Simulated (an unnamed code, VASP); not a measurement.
Y4I in VASP and in the unnamed code

```
CELL_PARAMETERS angstrom
5.66072 0.00000 0.00000
0.00000 5.66072 0.00000
0.00000 0.00000 5.66072
ATOMIC_POSITIONS crystal
Y 0.00000 0.50000 0.50000
Y 0.50000 0.00000 0.50000
Y 0.50000 0.50000 0.00000
Y 0.00000 0.00000 0.00000
I 0.50000 0.50000 0.50000
```

Alike in both runs: task relaxation of cell and atoms; functional PBE; k mesh 8 × 8 × 8; occupations gaussian, width 0.1 eV; no spin polarisation.

```csv
,VASP,unnamed code
version,VASP 6.6.1,unnamed code
potentials or method,"VASP PAW PBE potentials, release 64 (Y_sv, I)","scalar-relativistic, plane waves, PAW"
plane-wave cutoff (eV),600,420
valence electrons in the cell,51,61
```

|  | VASP | unnamed code | unnamed code less VASP |
| --- | --- | --- | --- |
| gap on the k mesh at the Fermi level, each at its own relaxed structure (eV) | none | none | - |
| relaxed volume (Å³/atom) | 36.28 | 36.34 | +0.064 |
| relaxed length of the cell vector where the two differ most in proportion (Å) | 5.661 | 5.664 | +0.0033 |

A gap of «none» marks a metal or a gap that the smearing closes. VASP's potentials hold 51 valence electrons a cell and the unnamed code's 61, so a difference there can come from the potentials and not from the codes.

Spin-orbit coupling is off throughout. Noted on VASP's run: the relaxation stopped at its first step, so nothing moved.

Time and hardware:

- unnamed code: 97 s of wall time on 1 thread of an Intel Xeon at 2.5 GHz (Skylake/Cascade Lake), started by `dft run input.yaml --threads 1 --pin off --max-ram 2560MiB --backend cpu --events-out ev --progress --plain --runs-dir out`.

Each run was timed once on a host shared with other jobs, which can slow it. The unnamed code's time covers its whole relaxation, of 3 steps. The unnamed code was a development build.
